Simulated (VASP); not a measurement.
Zr: single point with PBE

Crystal: Zr.

```
Zr
1.0
    -1.76355    1.76355    1.76355
     1.76355   -1.76355    1.76355
     1.76355    1.76355   -1.76355
Zr
1
Direct
  0.00000 0.00000 0.00000
```

This isn't the form of Zr at room conditions, which is hcp.

| Item | Value |
| --- | --- |
| Program | VASP 6.6.1 |
| Task | single point |
| Functional | PBE |
| Potentials or basis | VASP PAW PBE potentials, release 64 (Zr_sv) |
| Cutoff | 520 eV |
| k mesh | 43 × 43 × 43 |
| Occupations | fermi-dirac, width 0.0612256 eV |
| Spin | no spin polarisation |

The pressure is 3.8 GPa and the band gap on the k mesh is zero (bands 6 and 7 overlap by 1.94 eV).

Levels at points of the mesh, in eV from the Fermi level:
| k point | band 3 | band 4 | band 5 | band 6 | band 7 | band 8 | band 9 | band 10 |
| --- | --- | --- | --- | --- | --- | --- | --- | --- |
| (0.00, 0.00, 0.00) | -25.79 | -25.79 | -5.45 | 1.16 | 1.16 | 1.16 | 3.79 | 3.79 |

It took 3.9 min on 1 thread of AMD EPYC 9R45 96-Core Processor (Zen 5), with other jobs on the host, peak memory 0.55 GiB.

Caveat: the cell stands under pressure.
